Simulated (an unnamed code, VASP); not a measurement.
## Al2O3 in VASP and in the unnamed code

```
Al O
1.0
     2.36434    1.36505    4.29670
    -2.36434    1.36505    4.29670
     0.00000   -2.73011    4.29670
Al O
4 6
Direct
  0.35198 0.35198 0.35198
  0.14802 0.14802 0.14802
  0.64802 0.64802 0.64802
  0.85198 0.85198 0.85198
  0.55583 0.94417 0.25000
  0.25000 0.55583 0.94417
  0.94417 0.25000 0.55583
  0.44417 0.05583 0.75000
  0.75000 0.44417 0.05583
  0.05583 0.75000 0.44417
```

Alike in both runs: functional LDA; k mesh 6 × 6 × 6; occupations fermi-dirac, width 0.02 eV; no spin polarisation.

The unnamed code relaxed the structure, and its values are those at the end. VASP's run is a single point on that final structure, the one shown.

```csv
,VASP,unnamed code
version,VASP 6.6.1,unnamed code
potentials or method,"VASP PAW LDA potentials, release 64 (Al, O), cutoff 520 eV",PAW plane waves
valence electrons in the cell,48,48
```

```tsv
	VASP	unnamed code	unnamed code less VASP
gap on the k mesh at the Fermi level (eV)	6.45	6.44	-0.007
pressure (GPa)	1.0	0.0	-0.96
```

LDA's correlation is that of Perdew and Zunger in VASP and of Perdew and Wang (1992) in the unnamed code.

Time and hardware:

- unnamed code: 18 s of wall time on 4 threads of an Intel Xeon Platinum 8488C (Sapphire Rapids), started by `dft run input.yaml --threads 4 --pin off --max-ram 10240MiB --backend cpu --events-out ev --progress --plain --runs-dir out`.

Each time is that of a single run on a shared host, so it is rough. The unnamed code's time covers its whole relaxation, of 8 steps. The unnamed code was a development build.
